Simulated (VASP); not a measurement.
Set up this calculation in VASP 6.6.1, as the native input.

```yaml
Task: relaxation of cell and atoms
Functional: PBEsol
Potentials_or_basis: VASP PAW PBE potentials, release 64 (H, Mo_sv, Na_pv)
Cutoff: 500 eV
k_mesh: 6 × 6 × 6
Occupations: methfessel-paxton, width 0.0101 eV
Spin: no spin polarisation
Dipole_correction: no
Further_INCAR_settings: ALGO = Normal; EDIFF = 1e-07; IBRION = 2; EDIFFG = -0.01; NSW = 100; ISIF = 3
```

The structure of NaMoH6 lies in POSCAR:

```
NaMoH6
1.0
    0.0000000000      3.7833864300      3.7833864300
    3.7833864300      0.0000000000      3.7833864300
    3.7833864300      3.7833864300      0.0000000000
H Mo Na
6 1 1
Direct
    0.7880000000      0.2120000000      0.2120000000
    0.2120000000      0.7880000000      0.2120000000
    0.2120000000      0.7880000000      0.7880000000
    0.7880000000      0.2120000000      0.7880000000
    0.2120000000      0.2120000000      0.7880000000
    0.7880000000      0.7880000000      0.2120000000
    0.0000000000      0.0000000000      0.0000000000
    0.5000000000      0.5000000000      0.5000000000
```

These files were run (other wordings do the same):

INCAR

```
PREC = Accurate
ENCUT = 500
EDIFF = 1E-7
ISMEAR = 1
SIGMA = 0.0101
LREAL = False
LASPH = True
NELM = 120
ALGO = Normal
ISIF = 3
LWAVE = False
LCHARG = False
GGA = PS
IBRION = 2
NSW = 100
EDIFFG = -0.01
GGA_COMPAT = False
NELMIN = 4
```

KPOINTS

```
Automatic mesh
0
Gamma
  6 6 6
```

Potentials or basis: VASP PAW PBE potentials, release 64 (H, Mo_sv, Na_pv).

Launch:

```console
$ cat potpaw_PBE.64/H/POTCAR potpaw_PBE.64/Mo_sv/POTCAR potpaw_PBE.64/Na_pv/POTCAR > POTCAR
$ mpirun -np 1 vasp_std > vasp.out
```

It gave:

```
Relaxed volume                        : 15.32 Å³/atom
Relaxed cell                          : a = 5.576 Å, b = 5.576 Å, c = 5.576 Å, α = 60.00°, β = 60.00°, γ = 60.00°
Space group after relaxing (to 0.1 Å) : Fm-3m (No. 225)
Energy gained by relaxing             : 207.1 meV/atom
Ionic steps                           : 8
Pressure after relaxing               : 0.0 GPa
Largest force after relaxing          : 0.007 eV/Å
Band gap on the k mesh                : zero (an odd number of electrons rules out a gap without spin polarisation)
```

Caveat: the PAW data sets were made with another functional, which shifts forces and pressure a little; an odd number of electrons without spin polarisation forces a metal; a magnetic or distorted state may lie lower.

It used 290 s of CPU time on 1 thread of Intel(R) Xeon(R) Processor (Emerald Rapids), on a shared host.
